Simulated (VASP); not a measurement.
A run of VASP 6.6.1 is set up as follows.

Contents of INCAR:

```
PREC     = Accurate       # precision mode
ENCUT    = 520            # plane-wave cutoff, eV
EDIFF    = 1E-8           # SCF threshold, eV
ISMEAR   = -1             # smearing method
SIGMA    = 0.05           # smearing width, eV
LREAL    = False          # projectors in reciprocal space
LASPH    = True           # aspherical terms in the spheres
NELM     = 100            # most SCF steps
ALGO     = Normal         # electronic algorithm
ISIF     = 2              # what is computed and relaxed
LWAVE    = False          # write WAVECAR
LCHARG   = False          # write CHGCAR
GGA      = PE             # functional
LEFG     = True         
NBANDS   = 6              # bands
```

KPOINTS

```
Automatic mesh
0
Gamma
  20 20 20
```

POSCAR

```
H
1.0
    0.0000000000      1.1494004017      1.1494004017
    1.1494004017      0.0000000000      1.1494004017
    1.1494004017      1.1494004017      0.0000000000
H
1
Direct
    0.0000000000      0.0000000000      0.0000000000
```

Potentials or basis: VASP PAW PBE potentials, release 64 (H).

The run is started by

```bash
$ cat potpaw_PBE.64/H/POTCAR > POTCAR
$ mpirun -np 1 vasp_std > vasp.out
```

(1) What does it give for the pressure?

Results:

(1) -2.8 GPa.

Caveat: without QUAD_EFG the Cq values of the log hold for a quadrupole moment of 1 mb, not for the nuclei.

Run time: the VASP run behind this took 2.1 s of wall time on one MPI rank of Intel Xeon 6975P-C. The host was shared with other jobs, which can slow a run.
